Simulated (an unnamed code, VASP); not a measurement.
**SrCo2: VASP beside the unnamed code**

```
Sr Co
1.0
    -2.02112    2.02112    4.11282
     2.02112   -2.02112    4.11282
     2.02112    2.02112   -4.11282
Sr Co
1 2
Cartesian
  0.0000 0.0000 0.0000
  0.0000 0.0000 5.2239
  0.0000 0.0000 3.0017
```

Alike in both runs: task relaxation of cell and atoms; functional PBE; k mesh 16 × 16 × 16; occupations gaussian, width 0.1 eV; collinear spin.

|  | VASP | unnamed code |
| --- | --- | --- |
| version | VASP 6.6.1 | unnamed code |
| potentials or method | VASP PAW PBE potentials, release 64 (Sr_sv, Co) | scalar-relativistic, plane waves, PAW |
| plane-wave cutoff (eV) | 600 | 420 |
| valence electrons in the cell | 28 | 44 |

VASP gave:

```
gap on the k mesh at the Fermi level, each at its own relaxed structure (eV)  : none
net moment per atom (μB)                                                      : 1.15
size of the moment on the site where the two differ most (μB)                 : 1.82
relaxed volume (Å³/atom)                                                      : 22.69
relaxed length of the cell vector where the two differ most in proportion (Å) : 5.027
```

Problem. Estimate the unnamed code's values.

Solution. gap on the k mesh at the Fermi level, each at its own relaxed structure (eV): none; net moment per atom (μB): 1.15; size of the moment on the site where the two differ most (μB): 1.79; relaxed volume (Å³/atom): 22.60; relaxed length of the cell vector where the two differ most in proportion (Å): 5.024.

Site moments also hang on the region over which each program counts them. A gap of «none» marks a metal or a gap that the smearing closes. VASP's potentials hold 28 valence electrons a cell and the unnamed code's 44, so a difference there can come from the potentials and not from the codes.

Cost of the runs:

|  | VASP | unnamed code |
| --- | --- | --- |
| wall time | not given | 8.5 min |
| run on | 4 cores (one MPI rank each) | 1 thread |
| processor | Intel Xeon 6975P-C (Granite Rapids) | Arm Neoverse V2 |
| launch command | `mpirun -np 4 vasp_std > vasp.out` | `dft run input.yaml --threads 1 --pin off --max-ram 2560MiB --backend cpu --events-out ev --progress --plain --runs-dir out` |

Each time is that of a single run on a host shared with other jobs, which can slow it. The unnamed code's time covers its whole relaxation, of 5 steps. The unnamed code was a development build. These times show the scale of the cost.
